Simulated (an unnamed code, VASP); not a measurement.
# TaVN2 in VASP and in the unnamed code

Contents of INCAR:

```
SYSTEM = TaVN2
PREC     = Accurate       ! precision mode
ENCUT    = 700            ! plane-wave cutoff, eV
EDIFF    = 1E-6           ! SCF threshold, eV
ISMEAR   = -1             ! smearing method
SIGMA    = 0.05           ! smearing width, eV
LREAL    = .FALSE.        ! projectors in reciprocal space
LASPH    = .TRUE.         ! aspherical terms in the spheres
NELM     = 200            ! most SCF steps
ALGO     = Normal         ! electronic algorithm
ISIF     = 2              ! what is computed and relaxed
LWAVE    = .FALSE.        ! write WAVECAR
LCHARG   = .FALSE.        ! write CHGCAR
ISPIN    = 2              ! spin polarisation
MAGMOM   = 0 2 0 0        ! initial moments
LORBIT   = 11             ! projections on sites
LMAXMIX  = 4              ! l up to which the mixer works
NBANDS   = 30             ! bands
GGA_COMPAT= .FALSE.
```

Contents of KPOINTS:

```
Automatic mesh
0
G
  9 9 6
  0 0 0
```

Contents of POSCAR:

```
TaVN2
1.0
    2.9876073466      0.0000000000      0.0000000000
    0.0000000000      2.9876073466      0.0000000000
    0.0000000000      0.0000000000      4.2083626574
Ta V N
1 1 2
Direct
    0.0000000000      0.0000000000      0.0000000000
    0.5000000000      0.5000000000      0.5000000000
    0.5000000000      0.5000000000      0.0000000000
    0.0000000000      0.0000000000      0.5000000000
```

The input input.yaml:

```yaml
crystal:
  lattice:
    - [2.9876073466, 0.0, 0.0]
    - [0.0, 2.9876073466, 0.0]
    - [0.0, 0.0, 4.2083626574]
  atoms:
    - { symbol: Ta, position: [0.0, 0.0, 0.0] }
    - { symbol: V, position: [0.5, 0.5, 0.5], spin: 2.0 }
    - { symbol: "N", position: [0.5, 0.5, 0.0] }
    - { symbol: "N", position: [0.0, 0.0, 0.5] }
hamiltonian:
  xc: lda
  pseudopotentials: { kind: paw }
magnetization:
  spin_polarized: true
kpoints:
  mp_grid: { grid: [9, 9, 6] }
scf:
  occupations: { method: fermi_dirac, width: 0.05 }
output:
  forces: true
  stress: true
  eigenvalues: true
```

Alike in both runs: task single point; functional LDA; k mesh 9 × 9 × 6; occupations fermi-dirac, width 0.05 eV; collinear spin.

|  | VASP | unnamed code |
| --- | --- | --- |
| version | VASP 6.6.1 | unnamed code |
| potentials or method | VASP PAW LDA potentials, release 64 (Ta_sv_GW, V_sv, N) | unnamed-code PAW |
| plane-wave cutoff (eV) | 700 | 420 |
| valence electrons in the cell | 36 | 36 |

The unnamed code gave:

| Property | Result |
| --- | --- |
| gap on the k mesh at the Fermi level (eV) | none |
| pressure (GPa) | 0.6 |
| traceless stress, the component that is largest in VASP (GPa) | -1.74 |
| net moment per atom (μB) | 0.00 |

Q: What did VASP give for the same quantities?

A: gap on the k mesh at the Fermi level (eV): none; pressure (GPa): 1.8; traceless stress, the component that is largest in VASP (GPa): -1.71; net moment per atom (μB): 0.00.

LDA's correlation is that of Perdew and Zunger in VASP and of Perdew and Wang (1992) in the unnamed code. A gap of «none» marks a metal or a gap that the smearing closes.

Neither program's run includes spin-orbit coupling.

Cost of the runs:

- unnamed code: 9.4 s of wall time on 2 threads of an Intel Xeon Platinum 8375C (Ice Lake), started by `dft run input.yaml --threads 2 --pin off --max-ram 5632MiB --backend cpu --events-out ev --progress --plain --runs-dir out`.

Each run was timed once on a shared host, so it is rough. A run may also have computed things that aren't shown. The unnamed code was a development build. These times show the scale of the cost.
